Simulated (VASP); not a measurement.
Set up this calculation in VASP 6.6.1, as the native input.

```yaml
Task: single point
Functional: PBE
Potentials_or_basis: VASP PAW PBE potentials, release 64 (Fe, Ni)
Cutoff: 520 eV
k_mesh: 12 × 12 × 12
Occupations: gaussian, width 0.05 eV
Spin: no spin polarisation
Dipole_correction: no
Further_INCAR_settings: ALGO = Fast; EDIFF = 1e-07; NBANDS = 27
```

The structure of FeNi3 lies in POSCAR:

```
FeNi3
1.0
    3.4974250445      0.0000000000      0.0000000000
    0.0000000000      3.4974250445      0.0000000000
    0.0000000000      0.0000000000      3.4974250445
Fe Ni
1 3
Direct
    0.0000000000      0.0000000000      0.0000000000
    0.0000000000      0.5000000000      0.5000000000
    0.5000000000      0.0000000000      0.5000000000
    0.5000000000      0.5000000000      0.0000000000
```

One way to write it, as run:

INCAR

```
SYSTEM = FeNi3
  PREC = Accurate
  ENCUT = 520
  EDIFF = 1E-7
  ISMEAR = 0
  SIGMA = 0.05
  LREAL = .FALSE.
  LASPH = .TRUE.
  NELM = 100
  ALGO = Fast
  ISIF = 2
  LWAVE = .FALSE.
  LCHARG = .FALSE.
  GGA = PE
  NBANDS = 27
```

KPOINTS

```
Automatic mesh
0
G
  12 12 12
  0 0 0
```

Potentials or basis: VASP PAW PBE potentials, release 64 (Fe, Ni).

The run is started by

```bash
$ cat potpaw_PBE.64/Fe/POTCAR potpaw_PBE.64/Ni/POTCAR > POTCAR
$ mpirun -np 1 vasp_std > vasp.out
```

It gave:

The pressure is -0.1 GPa and the band gap on the k mesh is zero (bands 19 and 20 overlap by 1.09 eV).

Caveat: the run has no spin polarisation.

Run time: 3.1 min on 1 thread of Intel Xeon 8259CL, with other jobs on the host, peak memory 0.22 GiB.
